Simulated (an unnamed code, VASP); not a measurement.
## One calculation of CaO, two programs

```
Ca O
1.0
     3.93210    0.00000    0.00000
    -1.96605    3.40530    0.00000
     0.00000    0.00000    4.78484
Ca O
2 2
Direct
  0.33333 0.66667 0.75000
  0.66667 0.33333 0.25000
  0.33333 0.66667 0.25000
  0.66667 0.33333 0.75000
```

Change from the starting cell: strain -0.015 along x and y, +0.000 along z, atoms carried along.

Alike in both runs: task single point; functional PBE; k mesh 9 × 9 × 6; occupations gaussian, width 0.05 eV; no spin polarisation.

```csv
,VASP,unnamed code
version,VASP 6.6.1,unnamed code
potentials or method,"VASP PAW PBE potentials, release 64 (Ca_sv, O)","scalar-relativistic, plane waves, PAW"
plane-wave cutoff (eV),520,420
valence electrons in the cell,32,32
```

```csv
,VASP,unnamed code,unnamed code less VASP
gap on the k mesh at the Fermi level (eV),3.31,3.33,+0.015
least direct gap on the mesh (eV),3.31,3.33,+0.015
pressure (GPa),4.4,3.8,-0.55
"traceless stress, the component that is largest in VASP (GPa)",-1.07,-1.04,+0.039
```
